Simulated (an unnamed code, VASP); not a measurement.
# One calculation of Zr3Cd2, two programs

```xyz
5
Lattice="7.8909 0.0000 0.0000 0.0000 6.5456 0.0000 0.0000 0.0000 5.3208" Properties=species:S:1:pos:R:3 pbc="T T T"
Zr    3.9454    0.0000    0.0000
Zr    0.0000    0.0000    2.6604
Zr    0.0000    0.0000    0.0000
Cd    3.9454    3.2728    2.6604
Cd    3.9454    0.0000    2.6604
```

Alike in both runs: task single point; functional r2SCAN; k mesh 5 × 5 × 7; occupations fermi-dirac, width 0.0309 eV; no spin polarisation.

|  | VASP | unnamed code |
| --- | --- | --- |
| version | VASP 6.6.1 | unnamed code |
| potentials or method | VASP PAW PBE potentials, release 64 (Zr_sv, Cd) | PAW plane waves |
| plane-wave cutoff (eV) | 550 | 500 |
| valence electrons in the cell | 60 | 76 |

```csv
,VASP,unnamed code,unnamed code less VASP
pressure (GPa),-3.7,-3.7,-0.05
```

VASP's potentials were made for PBE, not for r2SCAN. VASP's potentials hold 60 valence electrons a cell and the unnamed code's 76, so a difference there can come from the potentials and not from the codes.
